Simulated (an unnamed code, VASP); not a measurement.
**One calculation of CaS, two programs**

```
Ca S
1.0
     0.00000    2.82392    2.82392
     2.82392    0.00000    2.82392
     2.82392    2.82392    0.00000
Ca S
1 1
Direct
  0.00000 0.00000 0.00000
  0.50000 0.50000 0.50000
```

Alike in both runs: task single point; functional LDA; k mesh 8 × 8 × 8; occupations fermi-dirac, width 0.05 eV; no spin polarisation.

```csv
,VASP,unnamed code
version,VASP 6.6.1,unnamed code
potentials or method,"VASP PAW LDA potentials, release 64 (Ca_sv, S)",unnamed-code PAW
plane-wave cutoff (eV),500,420
valence electrons in the cell,16,16
```

VASP gave:

```
gap on the k mesh at the Fermi level (eV) : 2.08
least direct gap on the mesh (eV)         : 2.92
pressure (GPa)                            : -2.6
```

Question: What did the unnamed code give for the same quantities?

Answer: gap on the k mesh at the Fermi level (eV): 2.09; least direct gap on the mesh (eV): 2.93; pressure (GPa): -2.8.

LDA's correlation is that of Perdew and Zunger in VASP and of Perdew and Wang (1992) in the unnamed code.

How long it took:

|  | VASP | unnamed code |
| --- | --- | --- |
| wall time | not given | 1.1 s |
| run on | 1 core | 1 thread |
| processor | Intel Xeon 8259CL | Intel Xeon at 2.3 GHz |
| launch command | `mpirun -np 1 vasp_std > vasp.out` | `dft run input.yaml --threads 1 --pin off --max-ram 3584MiB --backend cpu --events-out ev --progress --plain --runs-dir out` |

Each run was timed once on a shared host, so it is rough. A time includes anything else that the run computed. The unnamed code was a development build. These times show the scale of the cost.
